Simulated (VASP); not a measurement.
# CuCl2 (P6/mmm) in VASP: further runs

The runs below take CuCl2 through single point, with PBE.

Program: VASP 6.6.1. These are calculated values, not measurements. Logs are shortened: lines on timing, memory, paths and dates and some standing lists are left out, and cuts for length are marked.

## (1) The cell of the first run

Symmetry: P6/mmm, No. 191, hexagonal system. The conventional cell has a = 4.683 Å, b = 4.683 Å, c = 3.244 Å, α = 90.00°, β = 90.00°, γ = 120.00°. Cu (site symmetry 6/mmm) has 12 Cl at 3.15 Å and 2 Cu at 3.24 Å within 4.1 Å. Within 3.6 Å of Cl (site symmetry -6m2) lie 5 Cl at 2.70 to 3.24 Å and 6 Cu at 3.15 Å.

The cell was generated, and may not be a known phase.

## (2) Single point, PBE, collinear spin

Contents of INCAR:

```
ALGO = Normal
EDIFF = 1E-7
ENCUT = 520
GGA = PE
ISIF = 2
ISMEAR = 0
ISPIN = 2
LASPH = T
LCHARG = F
LMAXMIX = 4
LORBIT = 11
LREAL = F
LWAVE = F
MAGMOM = 0 0.12 0.12
NBANDS = 24
NELM = 150
PREC = Accurate
SIGMA = 0.1
```

Contents of KPOINTS:

```
k-points
0
Gamma
  12 12 16
```

Contents of POSCAR:

```
CuCl2
1.0
    4.6831998149      0.0000000027      0.0000000000
   -2.3415999098      4.0557700094      0.0000000000
    0.0000000000      0.0000000000      3.2435037532
Cu Cl
1 2
Direct
    0.0000000000      0.0000000000      0.0000000000
    0.3333333333      0.6666666667      0.5000000000
    0.6666666667      0.3333333333      0.5000000000
```

Potentials or basis: VASP PAW PBE potentials, release 64 (Cu, Cl).

Launch:

```bash
> cat potpaw_PBE.64/Cu/POTCAR potpaw_PBE.64/Cl/POTCAR > POTCAR
> mpirun -np 1 vasp_std > vasp.out
```

OUTCAR:

```text
EDIFF = 1E-7
   ENCUT = 520
   GGA = PE
   ISIF = 2
   ISMEAR = 0
   ISPIN = 2
   LASPH = T
   LORBIT = 11
   LREAL = F
   NELM = 150
   PREC = Accurate

 ion  position               nearest neighbor table
   1  0.000  0.000  0.000-
   2  0.333  0.667  0.500-
   3  0.667  0.333  0.500-

  LATTYP: Found a hexagonal cell.
 ALAT       =     4.6831998149
 C/A-ratio  =     0.6925828240

  Lattice vectors:

 A1 = (   4.6831998149,   0.0000000027,   0.0000000000)
 A2 = (  -2.3415999098,   4.0557700094,   0.0000000000)
 A3 = (   0.0000000000,   0.0000000000,   3.2435037532)

Analysis of symmetry for initial positions (statically):
=====================================================================
 Subroutine PRICEL returns:
 Original cell was already a primitive cell.

 Routine SETGRP: Setting up the symmetry group for a
 hexagonal supercell.

 Subroutine GETGRP returns: Found 24 space group operations
 (whereof 24 operations were pure point group operations)
 out of a pool of 24 trial point group operations.

The static configuration has the point symmetry D_6h.

Analysis of symmetry for dynamics (positions and initial velocities):
=====================================================================
 Subroutine PRICEL returns:
 Original cell was already a primitive cell.

 Routine SETGRP: Setting up the symmetry group for a
 hexagonal supercell.

 Subroutine GETGRP returns: Found 24 space group operations
 (whereof 24 operations were pure point group operations)
 out of a pool of 24 trial point group operations.

The dynamic configuration has the point symmetry D_6h.

Analysis of structural, dynamic, and magnetic symmetry:
=====================================================================
 Subroutine PRICEL returns:
 Original cell was already a primitive cell.

 Routine SETGRP: Setting up the symmetry group for a
 hexagonal supercell.

 Subroutine GETGRP returns: Found 24 space group operations
 (whereof 24 operations were pure point group operations)
 out of a pool of 24 trial point group operations.

The overall configuration has the point symmetry D_6h.

 Subroutine INISYM returns: Found 24 space group operations
 (whereof 24 operations are pure point group operations),
 and found     1 'primitive' translations

----------------------------------------------------------------------------------------

[... 113 lines left out ...]
     AMIX     =   0.40;   BMIX     =  1.00
     AMIX_MAG =   1.60;   BMIX_MAG =  1.00
  volume/ion in A,a.u.               =      20.54       138.58
  Fermi-wavevector in a.u.,A,eV,Ry     =   1.212024  2.290394 19.987001  1.469003
  Thomas-Fermi vector in A             =   2.347521
   LORBIT       =     11    0 simple, 1 ext, 2 COOP (PROOUT), +10 PAW based schemes
   GGA     = PE    functional components
   LHFCALC =     F    Hartree Fock is set to
   AEXX    =    0.0000 exact exchange contribution
   IVDW    =     0    specifies the selected vdW correction
   LEPSILON=     F    determine dielectric tensor
   LRPA    =     F    only Hartree local field effects (RPA)
 spin polarized calculation
 Gauss-broadening in eV      SIGMA  =   0.10
  energy-cutoff  :      520.00
  volume of cell :       61.61
 maximum number of plane-waves:      1680
 NGX is ok and might be reduce to    36
   NGX = 17   NGY = 17   NGZ = 13

 number of electron      24.9999983 magnetization       0.0044444

 number of electron      24.9999985 magnetization      -0.0011796

 Free energy of the ion-electron system (eV)
  ---------------------------------------------------
  ext. energy  EPLUGINS =         0.00000000
  ---------------------------------------------------
  free energy    TOTEN  =        -5.57620107 eV

  energy without entropy =       -5.55908814  energy(sigma->0) =       -5.56764461

 E-fermi :   2.9389     XC(G=0):  -9.6096

 val. band max:        2.9385013908   @ k =   0.3333   0.0833   0.2500
 cond. band min:       2.9389673288   @ k =   0.2500   0.0833   0.5000
 fundamental gap:      0.0004659380
 Fermi energy:         2.9388701870

 spin component 1

 k-point     1 :       0.0000    0.0000    0.0000
  band No.  band energies     occupation
      1     -13.0343      1.00000
      2     -10.5527      1.00000
      3      -1.6880      1.00000
      4      -1.6880      1.00000
      5       1.0709      1.00000
      6       1.1925      1.00000
[... 637 lines left out ...]
     23      17.7052      0.00000
     24      18.2661      0.00000

 [... further k-points ...]

 spin component 2

 k-point     1 :       0.0000    0.0000    0.0000
  band No.  band energies     occupation
      1     -13.0348      1.00000
      2     -10.5533      1.00000
      3      -1.6886      1.00000
      4      -1.6886      1.00000
      5       1.0707      1.00000
      6       1.1919      1.00000
[... 637 lines left out ...]
     23      17.7050      0.00000
     24      18.2659      0.00000

 [... further k-points ...]
[... 5 lines left out ...]
  --------------------------------------------------------------------------------------
  -------------------------------------------------------------------------------------
  Total       -0.0377254     -0.0377254     -0.0372646      0.0000000     -0.0000000      0.0000000
  in kB       -0.9811009     -0.9811009     -0.9691187      0.0000000     -0.0000000      0.0000000
  external PRESSURE =      -0.9771068 kB  Pullay stress =       0.0000000 kB

 VOLUME and BASIS-vectors are now :
 -----------------------------------------------------------------------------
  energy-cutoff  :      520.00
  volume of cell :       61.61
      direct lattice vectors                 reciprocal lattice vectors
     4.683199815  0.000000003  0.000000000     0.213529219  0.123281152  0.000000000
    -2.341599910  4.055770009  0.000000000    -0.000000000  0.246562304  0.000000000
     0.000000000  0.000000000  3.243503753     0.000000000  0.000000000  0.308308569

 POSITION                                       TOTAL-FORCE (eV/Angst)
 -----------------------------------------------------------------------------------
      0.00000      0.00000      0.00000        -0.000000      0.000000     -0.000000
     -0.00000      2.70385      1.62175        -0.000000      0.000000      0.000000
      2.34160      1.35192      1.62175         0.000000     -0.000000     -0.000000
 -----------------------------------------------------------------------------------
    total drift:                                0.000000     -0.000000     -0.000000

  FREE ENERGIE OF THE ION-ELECTRON SYSTEM (eV)
  ---------------------------------------------------
  free  energy   TOTEN  =        -5.5762010714 eV

  energy  without entropy=       -5.5590881401  energy(sigma->0) =       -5.56764461

 total charge

# of ion       s       p       d       tot
------------------------------------------
    1        0.147   0.067   9.386   9.600
    2        1.638   3.359   0.000   4.997
    3        1.638   3.359   0.000   4.997
--------------------------------------------------
tot          3.422   6.786   9.386  19.594

 magnetization (x)

# of ion       s       p       d       tot
------------------------------------------
    1        0.000   0.000  -0.000  -0.000
    2       -0.000  -0.000   0.000  -0.000
    3       -0.000  -0.000   0.000  -0.000
--------------------------------------------------
tot         -0.000  -0.001  -0.000  -0.001
```

stdout:

```text
POSCAR found type information on POSCAR CuCl
 POSCAR found :  2 types and       3 ions
 scaLAPACK will be used
 LDA part: xc-table for (Slater+PW92), standard interpolation
 POSCAR, INCAR and KPOINTS ok, starting setup
 FFT: planning ... GRIDC
 FFT: planning ... GRID_SOFT
 FFT: planning ... GRID
 WAVECAR not read
 entering main loop
```

It took 3.5 min on 1 thread of Intel Xeon 6975P-C (Granite Rapids), shared host; peak memory 0.46 GiB.

What came out:

| Quantity | Value |
| --- | --- |
| Free energy | -5.5762 eV |
| Pressure | -0.1 GPa |
| Net moment | 0.00 μB per cell |
| Valence electrons inside the program's atomic spheres | Cu 9.60; Cl 5.00 |

With open d or f shells a metallic result of PBE can be an artefact of self-interaction; +U or a hybrid may open a gap.

## (3) Single point, PBE, collinear spin

This run uses another cell than the first one, of 20.76 Å³/atom.

Contents of INCAR:

```
ALGO = Normal
EDIFF = 1E-6
ENCUT = 520
GGA = PE
ISIF = 2
ISMEAR = 0
ISPIN = 2
LASPH = True
LCHARG = True
LELF = True
LMAXMIX = 4
LORBIT = 11
LREAL = False
LVHAR = True
LWAVE = False
MAGMOM = 1 0 0
NBANDS = 24
NELM = 150
PREC = Accurate
SIGMA = 0.1
```

Contents of KPOINTS:

```
k-points
0
Gamma
  6 6 6
```

Contents of POSCAR:

```
CuCl2
1.0
    4.9581003700      0.0000000000      0.0000000000
   -2.4790501900      4.2938408800      0.0000000000
    0.0000000000      0.0000000000      2.9253867700
Cu Cl
1 2
Direct
    0.0000000000      0.0000000000      0.0000000000
    0.3333333300      0.6666666700      0.5000000000
    0.6666666700      0.3333333300      0.5000000000
```

Potentials or basis: VASP PAW PBE potentials, release 64 (Cu, Cl).

Launch:

```bash
> cat potpaw_PBE.64/Cu/POTCAR potpaw_PBE.64/Cl/POTCAR > POTCAR
> mpirun -np 1 vasp_std > vasp.out
```

OUTCAR:

```text
EDIFF = 1E-6
   ENCUT = 520
   GGA = PE
   ISIF = 2
   ISMEAR = 0
   ISPIN = 2
   LASPH = True
   LORBIT = 11
   LREAL = False
   NELM = 150
   PREC = Accurate

 ion  position               nearest neighbor table
   1  0.000  0.000  0.000-
   2  0.333  0.667  0.500-
   3  0.667  0.333  0.500-

  LATTYP: Found a hexagonal cell.
 ALAT       =     4.9581003700
 C/A-ratio  =     0.5900216921

  Lattice vectors:

 A1 = (   4.9581003700,   0.0000000000,   0.0000000000)
 A2 = (  -2.4790501900,   4.2938408800,   0.0000000000)
 A3 = (   0.0000000000,   0.0000000000,   2.9253867700)

Analysis of symmetry for initial positions (statically):
=====================================================================
 Subroutine PRICEL returns:
 Original cell was already a primitive cell.

 Routine SETGRP: Setting up the symmetry group for a
 hexagonal supercell.

 Subroutine GETGRP returns: Found 24 space group operations
 (whereof 24 operations were pure point group operations)
 out of a pool of 24 trial point group operations.

The static configuration has the point symmetry D_6h.

Analysis of symmetry for dynamics (positions and initial velocities):
=====================================================================
 Subroutine PRICEL returns:
 Original cell was already a primitive cell.

 Routine SETGRP: Setting up the symmetry group for a
 hexagonal supercell.

 Subroutine GETGRP returns: Found 24 space group operations
 (whereof 24 operations were pure point group operations)
 out of a pool of 24 trial point group operations.

The dynamic configuration has the point symmetry D_6h.

Analysis of structural, dynamic, and magnetic symmetry:
=====================================================================
[... 148 lines left out ...]
 NGX is ok and might be reduce to    40
   NGX = 19   NGY = 19   NGZ = 11

 number of electron      25.0000000 magnetization       0.0199473

 number of electron      25.0000000 magnetization      -0.1812268

 Free energy of the ion-electron system (eV)
  ---------------------------------------------------
  ext. energy  EPLUGINS =         0.00000000
  ---------------------------------------------------
  free energy    TOTEN  =        -5.47901703 eV

  energy without entropy =       -5.45733241  energy(sigma->0) =       -5.46817472

 E-fermi :   2.5557     XC(G=0):  -9.5874

 val. band max:        2.5496150185   @ k =   0.5000   0.0000   0.1667
 cond. band min:       2.5576686025   @ k =   0.3333   0.1667   0.3333
 fundamental gap:      0.0080535840
 Fermi energy:         2.5556764755

 spin component 1

 k-point     1 :       0.0000    0.0000    0.0000
  band No.  band energies     occupation
      1     -12.9109      1.00000
      2     -11.1669      1.00000
      3      -1.5574      1.00000
      4      -1.5574      1.00000
      5       0.6565      1.00000
      6       0.7936      1.00000
[... 637 lines left out ...]
     23      17.0081      0.00000
     24      18.3696      0.00000

 [... further k-points ...]

 spin component 2

 k-point     1 :       0.0000    0.0000    0.0000
  band No.  band energies     occupation
      1     -12.9919      1.00000
      2     -11.2561      1.00000
      3      -1.6313      1.00000
      4      -1.6313      1.00000
      5       0.6516      1.00000
      6       0.7104      1.00000
[... 637 lines left out ...]
     23      16.9631      0.00000
     24      18.3478      0.00000

 [... further k-points ...]
[... 5 lines left out ...]
  --------------------------------------------------------------------------------------
  -------------------------------------------------------------------------------------
  Total       -0.5475399     -0.5475399     -1.2621343      0.0000000     -0.0000000      0.0000000
  in kB      -14.0858089    -14.0858089    -32.4691997      0.0000000     -0.0000000      0.0000000
  external PRESSURE =     -20.2136058 kB  Pullay stress =       0.0000000 kB

 VOLUME and BASIS-vectors are now :
 -----------------------------------------------------------------------------
  energy-cutoff  :      520.00
  volume of cell :       62.28
      direct lattice vectors                 reciprocal lattice vectors
     4.958100370  0.000000000  0.000000000     0.201690149  0.116445862  0.000000000
    -2.479050190  4.293840880  0.000000000     0.000000000  0.232891723  0.000000000
     0.000000000  0.000000000  2.925386770     0.000000000  0.000000000  0.341835141

 POSITION                                       TOTAL-FORCE (eV/Angst)
 -----------------------------------------------------------------------------------
      0.00000      0.00000      0.00000         0.000000      0.000000      0.000000
     -0.00000      2.86256      1.46269         0.000000     -0.000000     -0.000000
      2.47905      1.43128      1.46269        -0.000000      0.000000      0.000000
 -----------------------------------------------------------------------------------
    total drift:                                0.000000     -0.000000      0.000000

  FREE ENERGIE OF THE ION-ELECTRON SYSTEM (eV)
  ---------------------------------------------------
  free  energy   TOTEN  =        -5.4790170334 eV

  energy  without entropy=       -5.4573324124  energy(sigma->0) =       -5.46817472

 total charge

# of ion       s       p       d       tot
------------------------------------------
    1        0.168   0.069   9.367   9.604
    2        1.636   3.349   0.000   4.985
    3        1.636   3.349   0.000   4.985
--------------------------------------------------
tot          3.440   6.767   9.367  19.574

 magnetization (x)

# of ion       s       p       d       tot
------------------------------------------
    1        0.002   0.001  -0.028  -0.025
    2       -0.001  -0.070   0.000  -0.072
    3       -0.001  -0.070   0.000  -0.072
--------------------------------------------------
tot         -0.000  -0.140  -0.028  -0.168
```

OSZICAR:

```text
N       E                     dE             d eps       ncg     rms          rms(c)
DAV:   1     0.191743619102E+03    0.19174E+03   -0.11074E+04  2736   0.116E+03
DAV:   2     0.136189511833E+02   -0.17812E+03   -0.16146E+03  2952   0.274E+02
DAV:   3    -0.719474254507E+01   -0.20814E+02   -0.20201E+02  3472   0.899E+01
DAV:   4    -0.789778286555E+01   -0.70304E+00   -0.70066E+00  3208   0.164E+01
[... 12 lines left out ...]
DAV:  17    -0.547897972879E+01   -0.30585E-05   -0.11558E-05  3640   0.633E-02    0.398E-02
DAV:  18    -0.547899103441E+01   -0.11306E-04   -0.10400E-05  3792   0.256E-02    0.373E-02
DAV:  19    -0.547902122128E+01   -0.30187E-04   -0.49904E-05  3840   0.552E-02    0.477E-02
DAV:  20    -0.547901692235E+01    0.42989E-05   -0.47590E-06  3152   0.143E-02    0.475E-02
DAV:  21    -0.547901703339E+01   -0.11103E-06   -0.60104E-08  1712   0.223E-03
   1 F= -.54790170E+01 E0= -.54681747E+01  d E =-.216846E-01  mag=    -0.2211
```

stdout:

```text
POSCAR found type information on POSCAR CuCl
 POSCAR found :  2 types and       3 ions
 scaLAPACK will be used
 LDA part: xc-table for (Slater+PW92), standard interpolation
 POSCAR, INCAR and KPOINTS ok, starting setup
 FFT: planning ... GRIDC
 FFT: planning ... GRID_SOFT
 FFT: planning ... GRID
 WAVECAR not read
 entering main loop
```

Run time: 47 s. Hardware: 1 thread of Intel Xeon 6975P-C (Granite Rapids), shared host; peak memory 0.25 GiB.

What came out:

```
Free energy                                           : -5.4790 eV
Pressure                                              : -2.0 GPa
Net moment                                            : -0.18 μB per cell
Site moments                                          : Cu -0.03; Cl -0.07 μB
Valence electrons inside the program's atomic spheres : Cu 9.60; Cl 4.99
```

Caveat: a moment this small can come from the mesh or the smearing.
